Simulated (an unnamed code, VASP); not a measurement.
**CaF: VASP beside the unnamed code**

File INCAR:

```
SYSTEM = CaF
PREC = Accurate ; ENCUT = 600
EDIFF = 1E-7 ; ISMEAR = 0
SIGMA = 0.1 ; LREAL = .False.
LASPH = .True. ; NELM = 120
ALGO = Normal ; ISIF = 3
LWAVE = .False. ; LCHARG = .False.
GGA = PE ; IBRION = 2
NSW = 100 ; EDIFFG = -0.01
GGA_COMPAT = .False. ; NELMIN = 4
```

Contents of KPOINTS:

```
regular mesh
0
Gamma
  18 18 16
  0 0 0
```

Contents of POSCAR:

```
CaF
1.0
    1.6502480983     -4.0568428821      0.0000000000
    1.6502480983      4.0568428821      0.0000000000
    0.0000000000      0.0000000000      3.4577584592
Ca F
1 1
Direct
    0.0000000000      0.0000000000      0.5000000000
    0.5000000000      0.5000000000      0.0000000000
```

Input for the unnamed code:

```yaml
crystal:
  lattice:
    - [1.6502480983, -4.0568428821, 0.0]
    - [1.6502480983, 4.0568428821, 0.0]
    - [0.0, 0.0, 3.4577584592]
  atoms:
    - { symbol: Ca, position: [0.0, 0.0, 0.5] }
    - { symbol: F, position: [0.5, 0.5, 0.0] }
basis:
  ecutwfc: 420
kpoints:
  mp_grid: { grid: [18, 18, 16] }
hamiltonian:
  xc: pbe
scf:
  occupations: { method: gaussian, width: 0.1 }
output:
  forces: true
  stress: true
  eigenvalues: true
relax:
  adjacent_minimum: "off"
  f_tol: 0.01
  max_steps: 80
  cell: { stress_tol: 0.05 }
```

Alike in both runs: task relaxation of cell and atoms; functional PBE; k mesh 18 × 18 × 16; occupations gaussian, width 0.1 eV; no spin polarisation.

```csv
,VASP,unnamed code
version,VASP 6.6.1,unnamed code
potentials or method,"VASP PAW PBE potentials, release 64 (Ca_sv, F)","scalar-relativistic, plane waves, PAW"
plane-wave cutoff (eV),600,420
valence electrons in the cell,17,17
```

VASP gave:

```
gap on the k mesh at the Fermi level, each at its own relaxed structure (eV)  : none
relaxed volume (Å³/atom)                                                      : 23.13
relaxed length of the cell vector where the two differ most in proportion (Å) : 4.369
```

Q: Estimate the unnamed code's values.

A: gap on the k mesh at the Fermi level, each at its own relaxed structure (eV): none; relaxed volume (Å³/atom): 23.15; relaxed length of the cell vector where the two differ most in proportion (Å): 4.382.

A gap of «none» marks a metal or a gap that the smearing closes.

Run times:

|  | VASP | unnamed code |
| --- | --- | --- |
| wall time | not given | 50 s |
| run on | 1 core | 1 thread |
| processor | virtual AMD Turin | AMD EPYC 9R14 (Zen 4) |
| launch command | `mpirun -np 1 vasp_std > vasp.out` | `dft run input.yaml --threads 1 --pin off --max-ram 2560MiB --backend cpu --events-out ev --progress --plain --runs-dir out` |

Each run was timed once on a shared host, so it is rough. The unnamed code's time covers its whole relaxation, of 4 steps. The unnamed code was a development build.
